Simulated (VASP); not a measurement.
# Na (Im-3m) in VASP: elastic constants with LDA

Aim: the elastic constants of Na with LDA.

Program: VASP 6.6.1. These are calculated values, not measurements. Logs are shortened: lines on timing, memory, paths and dates and some standing lists are left out, and cuts for length are marked.

## 1. The cell of the first run

Symmetry: Im-3m, No. 229, cubic system. The conventional cell has a = 4.282 Å, b = 4.282 Å, c = 4.282 Å, α = 90.00°, β = 90.00°, γ = 90.00°. Na (site symmetry m-3m) has 14 Na at 3.71 to 4.28 Å within 4.9 Å.

## 2. Elastic constants, LDA

Input file INCAR:

```
  PREC = Accurate
  ENCUT = 1130
  EDIFF = 1E-8
  ISMEAR = 0
  SIGMA = 0.025
  LREAL = False
  LASPH = True
  NELM = 120
  ALGO = Normal
  ISIF = 3
  LWAVE = False
  LCHARG = True
  GGA = CA
  IBRION = 6
  NFREE = 2
  POTIM = 0.015
  NSW = 1
  GGA_COMPAT = False
```

Input file KPOINTS:

```
Automatic mesh
0
Gamma
  7 7 7
```

Input file POSCAR:

```
Na
1.0
   -2.1410000000      2.1410000000      2.1410000000
    2.1410000000     -2.1410000000      2.1410000000
    2.1410000000      2.1410000000     -2.1410000000
Na
1
Direct
    0.0000000000      0.0000000000      0.0000000000
```

Potentials or basis: VASP PAW LDA potentials, release 64 (Na_sv).

Run with:

```
$ cat potpaw_LDA.64/Na_sv/POTCAR > POTCAR
$ mpirun -np 1 vasp_std > vasp.out
```

OUTCAR:

```text
PREC = Accurate
   ENCUT = 1130
   EDIFF = 1E-8
   ISMEAR = 0
   LREAL = False
   LASPH = True
   NELM = 120
   ISIF = 3
   GGA = CA
   IBRION = 6
   NFREE = 2
   POTIM = 0.015
   NSW = 1

 ion  position               nearest neighbor table
   1  0.000  0.000  0.000-

  LATTYP: Found a body centered cubic cell.
 ALAT       =     4.2820000000

  Lattice vectors:

 A1 = (  -2.1410000000,   2.1410000000,   2.1410000000)
 A2 = (   2.1410000000,  -2.1410000000,   2.1410000000)
 A3 = (   2.1410000000,   2.1410000000,  -2.1410000000)

Analysis of symmetry for initial positions (statically):
=====================================================================
 Subroutine PRICEL returns:
 Original cell was already a primitive cell.

 Routine SETGRP: Setting up the symmetry group for a
 body centered cubic supercell.

 Subroutine GETGRP returns: Found 48 space group operations
 (whereof 48 operations were pure point group operations)
 out of a pool of 48 trial point group operations.

The static configuration has the point symmetry O_h .

Analysis of symmetry for dynamics (positions and initial velocities):
=====================================================================
 Subroutine PRICEL returns:
 Original cell was already a primitive cell.

 Routine SETGRP: Setting up the symmetry group for a
 body centered cubic supercell.

 Subroutine GETGRP returns: Found 48 space group operations
 (whereof 48 operations were pure point group operations)
 out of a pool of 48 trial point group operations.

The dynamic configuration has the point symmetry O_h .

 Subroutine INISYM returns: Found 48 space group operations
 (whereof 48 operations are pure point group operations),
 and found     1 'primitive' translations

----------------------------------------------------------------------------------------

                                     Primitive cell

  volume of cell :      39.2564

  direct lattice vectors                    reciprocal lattice vectors
    -2.141000000  2.141000000  2.141000000     0.000000000  0.233535731  0.233535731
     2.141000000 -2.141000000  2.141000000     0.233535731  0.000000000  0.233535731
     2.141000000  2.141000000 -2.141000000     0.233535731  0.233535731  0.000000000

  length of vectors
     3.708320779  3.708320779  3.708320779     0.330269398  0.330269398  0.330269398

  position of ions in fractional coordinates (direct lattice)
     0.000000000  0.000000000  0.000000000

  ion indices of the primitive-cell ions
   primitive index   ion index
                 1           1

----------------------------------------------------------------------------------------

 KPOINTS: Automatic mesh

Automatic generation of k-mesh.
 Grid dimensions read from file:
 generate k-points for:    7    7    7

 Generating k-lattice:

  Cartesian coordinates                     Fractional coordinates (reciprocal lattice)
     0.000000000  0.033362247  0.033362247     0.142857143  0.000000000  0.000000000
     0.033362247  0.000000000  0.033362247     0.000000000  0.142857143  0.000000000
     0.033362247  0.033362247  0.000000000     0.000000000  0.000000000  0.142857143

  Length of vectors
     0.047181343  0.047181343  0.047181343

  Shift w.r.t. Gamma in fractional coordinates (k-lattice)
     0.000000000  0.000000000  0.000000000

 Subroutine IBZKPT returns following result:
 ===========================================

 Found     20 irreducible k-points:

 Following reciprocal coordinates:
            Coordinates               Weight
  0.000000  0.000000  0.000000      1.000000
  0.142857  0.000000  0.000000     12.000000
  0.285714  0.000000  0.000000     12.000000
  0.428571  0.000000  0.000000     12.000000
  0.142857  0.142857  0.000000     24.000000
  0.285714  0.142857 -0.000000     48.000000
[... 12 lines left out ...]
 -0.428571 -0.428571  0.285714      8.000000
 -0.428571  0.428571  0.428571      6.000000
   k-points           NKPTS =     20   k-points in BZ     NKDIM =     20   number of bands    NBANDS=      8
   number of dos      NEDOS =    301   number of ions     NIONS =      1
   total plane-waves  NPLWV =  74088
   dimension x,y,z NGX =    42 NGY =   42 NGZ =   42
   dimension x,y,z NGXF=    84 NGYF=   84 NGZF=   84
   ions per type =               1
   NGX,Y,Z   is equivalent  to a cutoff of  18.83, 18.83, 18.83 a.u.
   NGXF,Y,Z  is equivalent  to a cutoff of  37.66, 37.66, 37.66 a.u.
 SYSTEM =  unknown system
   PREC   = accura    normal or accurate (medium, high low for compatibility)
   ISTART =      0    job   : 0-new  1-cont  2-samecut
   ICHARG =      2    charge: 1-file 2-atom 10-const
   ISPIN  =      1    spin polarized calculation?
   LNONCOLLINEAR =      F non collinear calculations
   LSORBIT =      F    spin-orbit coupling
   LASPH  =      T    aspherical Exc in radial PAW
   ENCUT  = 1130.0 eV  83.05 Ry    9.11 a.u.  10.16 10.16 10.16*2*pi/ulx,y,z
   NELM   =    120;   NELMIN=  2; NELMDL= -5     # of ELM steps
   EDIFF  = 0.1E-07   stopping-criterion for ELM
   LREAL  =      F    real-space projection
   EDIFFG = 0.1E-06   stopping-criterion for IOM
   NSW    =     49    number of steps for IOM
   IBRION =      6    ionic relax: 0-MD 1-quasi-New 2-CG
   NFREE  =      2    steps in history (QN), initial steepest desc. (CG)
   ISIF   =      3    stress and relaxation
   ISYM   =      2    0-nonsym 1-usesym 2-fastsym
   POTIM  = 0.0150    time-step for ionic-motion
   TEBEG  =    0.0;   TEEND  =   0.0 temperature during run
   PSTRESS=    0.0 pullay stress
   NELECT =       9.0000    total number of electrons
   NUPDOWN=      -1.0000    fix difference up-down
   EMIN   =  10.00;   EMAX   =-10.00  energy-range for DOS
   EFERMI =   0.00;   METHOD = LEGACY
   ISMEAR =     0;   SIGMA  =   0.03  broadening in eV -4-tet -1-fermi 0-gaus
   EFERMI_NEDOS =   21; number of points for ismear=-14 and -15
   IALGO  =     38    algorithm
   IMIX   =      4    mixing-type and parameters
     AMIX     =   0.40;   BMIX     =  1.00
     AMIX_MAG =   1.60;   BMIX_MAG =  1.00
  volume/ion in A,a.u.               =      39.26       264.91
  Fermi-wavevector in a.u.,A,eV,Ry     =   1.001965  1.893438 13.659336  1.003933
  Thomas-Fermi vector in A             =   2.134421
   LORBIT       =      0    0 simple, 1 ext, 2 COOP (PROOUT), +10 PAW based schemes
   GGA     = CA    functional components
   LHFCALC =     F    Hartree Fock is set to
   AEXX    =    0.0000 exact exchange contribution
   IVDW    =     0    specifies the selected vdW correction
   LEPSILON=     F    determine dielectric tensor
   LRPA    =     F    only Hartree local field effects (RPA)
 finite differences with symmetry
 non-spin polarized calculation
 Gauss-broadening in eV      SIGMA  =   0.03
  energy-cutoff  :     1130.00
  volume of cell :       39.26
 maximum number of plane-waves:      3401
 NGX is ok and might be reduce to    42
   NGX = 21   NGY = 21   NGZ = 21

--------------------------------------- Ionic step        1  -------------------------------------------

 number of electron       8.9999998 magnetization

 Free energy of the ion-electron system (eV)
  ---------------------------------------------------
  ext. energy  EPLUGINS =         0.00000000
  ---------------------------------------------------
  free energy    TOTEN  =        -1.43254175 eV

  energy without entropy =       -1.43166697  energy(sigma->0) =       -1.43210436

------------------------ aborting loop because EDIFF is reached ----------------------------------------

  FORCE on cell =-STRESS in cart. coord.  units (eV):
  Direction    XX          YY          ZZ          XY          YZ          ZX
  --------------------------------------------------------------------------------------
  -------------------------------------------------------------------------------------
  Total       -0.3364349     -0.3364349     -0.3364349      0.0000000      0.0000000     -0.0000000
  in kB      -13.7309832    -13.7309832    -13.7309832      0.0000000      0.0000000     -0.0000000
  external PRESSURE =     -13.7309832 kB  Pullay stress =       0.0000000 kB
[... 86 lines left out ...]
  FREE ENERGIE OF THE ION-ELECTRON SYSTEM (eV)
  ---------------------------------------------------
  free  energy   TOTEN  =        -1.4382371492 eV

  energy  without entropy=       -1.4378549506  energy(sigma->0) =       -1.43804605

[... ionic steps 4 to 12 ...]

--------------------------------------- Ionic step       13  -------------------------------------------

 number of electron       8.9999998 magnetization

------------------------ aborting loop because EDIFF is reached ----------------------------------------

  FORCE on cell =-STRESS in cart. coord.  units (eV):
  Direction    XX          YY          ZZ          XY          YZ          ZX
  --------------------------------------------------------------------------------------
  -------------------------------------------------------------------------------------
  Total       -0.3527419     -0.3034885     -0.3518472      0.0000000     -0.0000000     -0.0088021
  in kB      -14.3965236    -12.3863361    -14.3600089      0.0000000     -0.0000000     -0.3592432
  external PRESSURE =     -13.7142895 kB  Pullay stress =       0.0000000 kB
[... 55 lines left out ...]
  energy  without entropy=       -1.4316712469  energy(sigma->0) =       -1.43210864

--------------------------------------- Ionic step       15  -------------------------------------------

 number of electron       8.9999999 magnetization

 Free energy of the ion-electron system (eV)
  ---------------------------------------------------
  ext. energy  EPLUGINS =         0.00000000
  ---------------------------------------------------
  free energy    TOTEN  =        -1.43254602 eV

  energy without entropy =       -1.43167125  energy(sigma->0) =       -1.43210864

 E-fermi :   0.1319     XC(G=0):  -6.5226

 val. band max:        0.1143541955   @ k =  -0.2857   0.4286   0.1429
 cond. band min:       0.4388666948   @ k =  -0.4286   0.4286   0.1429
 fundamental gap:      0.3245124994
 Fermi energy:         0.1318713758

 k-point     1 :       0.0000    0.0000    0.0000
  band No.  band energies     occupation
      1     -52.2093      2.00000
      2     -24.7447      2.00000
      3     -24.7447      2.00000
      4     -24.7447      2.00000
      5      -2.9133      2.00000
      6      11.5771      0.00000
      7      11.5771      0.00000
      8      11.5771      0.00000
[... 235 lines left out ...]
  FREE ENERGIE OF THE ION-ELECTRON SYSTEM (eV)
  ---------------------------------------------------
  free  energy   TOTEN  =        -1.4325460247 eV

  energy  without entropy=       -1.4316712459  energy(sigma->0) =       -1.43210864

 INTERNAL STRAIN TENSORS FROM STRAINED CELLS
 ============================================

 INTERNAL STRAIN TENSOR FOR ION    1 for displacements in x,y,z  (eV/Angst):
          X           Y           Z          XY          YZ          ZX
  --------------------------------------------------------------------------------
  x     0.00000     0.00000    -0.00000     0.00000     0.00000     0.00000
  y     0.00000     0.00000     0.00000    -0.00000     0.00000     0.00000
  z    -0.00000    -0.00000     0.00000    -0.00000     0.00000     0.00000

 INTERNAL STRAIN TENSORS FROM DISPLACED ATOMS
 ============================================

 INTERNAL STRAIN TENSOR FOR ION    1 for displacements in x,y,z  (eV/Angst):
          X           Y           Z          XY          YZ          ZX
  --------------------------------------------------------------------------------
  x     0.00000     0.00000     0.00000     0.00000     0.00000     0.00000
  y     0.00000     0.00000     0.00000     0.00000     0.00000     0.00000
  z     0.00000     0.00000     0.00000     0.00000     0.00000     0.00000

 Eigenvectors and eigenvalues of the dynamical matrix
 ----------------------------------------------------

   1 f  =    0.000000 THz     0.000000 2PiTHz    0.000000 cm-1     0.000000 meV
             X         Y         Z           dx          dy          dz
      0.000000  0.000000  0.000000    -0.841816    0.178159    0.509515

   2 f  =    0.000000 THz     0.000000 2PiTHz    0.000000 cm-1     0.000000 meV
             X         Y         Z           dx          dy          dz
      0.000000  0.000000  0.000000     0.253807   -0.702437    0.664954

   3 f  =    0.000000 THz     0.000000 2PiTHz    0.000000 cm-1     0.000000 meV
             X         Y         Z           dx          dy          dz
      0.000000  0.000000  0.000000    -0.476369   -0.689087   -0.546105

--------------------------------------------------------------------------------------------------------

 ELASTIC MODULI CONTR FROM IONIC RELAXATION (kBar)
 Direction    XX          YY          ZZ          XY          YZ          ZX
 --------------------------------------------------------------------------------
 XX           0.0000      0.0000      0.0000      0.0000      0.0000      0.0000
 YY           0.0000      0.0000      0.0000      0.0000      0.0000      0.0000
 ZZ           0.0000      0.0000      0.0000      0.0000      0.0000      0.0000
 XY           0.0000      0.0000      0.0000      0.0000      0.0000      0.0000
 YZ           0.0000      0.0000      0.0000      0.0000      0.0000      0.0000
 ZX           0.0000      0.0000      0.0000      0.0000      0.0000      0.0000
 --------------------------------------------------------------------------------

 TOTAL ELASTIC MODULI (kBar)
 Direction    XX          YY          ZZ          XY          YZ          ZX
 --------------------------------------------------------------------------------
 XX         -53.6600    134.2924    134.2924     -0.0000     -0.0000     -0.0000
 YY         134.2924    -53.6600    134.2924     -0.0000     -0.0000     -0.0000
 ZZ         134.2924    134.2924    -53.6600     -0.0000     -0.0000     -0.0000
 XY          -0.0000     -0.0000     -0.0000    -23.8694     -0.0000      0.0000
 YZ          -0.0000     -0.0000     -0.0000     -0.0000    -23.8694     -0.0000
 ZX          -0.0000     -0.0000     -0.0000      0.0000     -0.0000    -23.8694
 --------------------------------------------------------------------------------
```

It took 5.9 min on 1 thread of Intel Xeon Platinum 8559C (Emerald Rapids), shared host; peak memory 0.31 GiB.

What came out:

- Elastic constants C11, C12, C44: -7, 12, -2 GPa
- Voigt bulk modulus: 6 GPa

Elastic tensor in Voigt notation (GPa, in the Cartesian axes of the cell as first typed):
```
-7 12 12  0  0  0
12 -7 12  0  0  0
12 12 -7  0  0  0
 0  0  0 -2  0  0
 0  0  0  0 -2  0
 0  0  0  0  0 -2
```

Clamped-ion elastic tensor (GPa):
```
-7 12 12  0  0  0
12 -7 12  0  0  0
12 12 -7  0  0  0
 0  0  0 -2  0  0
 0  0  0  0 -2  0
 0  0  0  0  0 -2
```

Pressure term: the cell is under a tension of 1.4 GPa (a pressure of −1.4 GPa), the mean of the first three numbers on OUTCAR's first "in kB" line. By the convention of its IBRION = 6 tables, VASP leaves the pressure out of the nine constants of the upper-left block (C11, C12, …, C33). The slopes of stress against strain, which give the moduli and decide stability, include it. So 1.4 GPa was taken from those nine, and the others, such as C44, are unchanged. That makes C11 −7 GPa in place of −5, and the Voigt bulk modulus 6 GPa in place of 7. The table in the OUTCAR excerpt is as VASP printed it.

Caveat: the cell is under stress, which shifts elastic constants; the elastic tensor has a negative eigenvalue, so either the cell is unstable as it stands or the mesh is too thin.
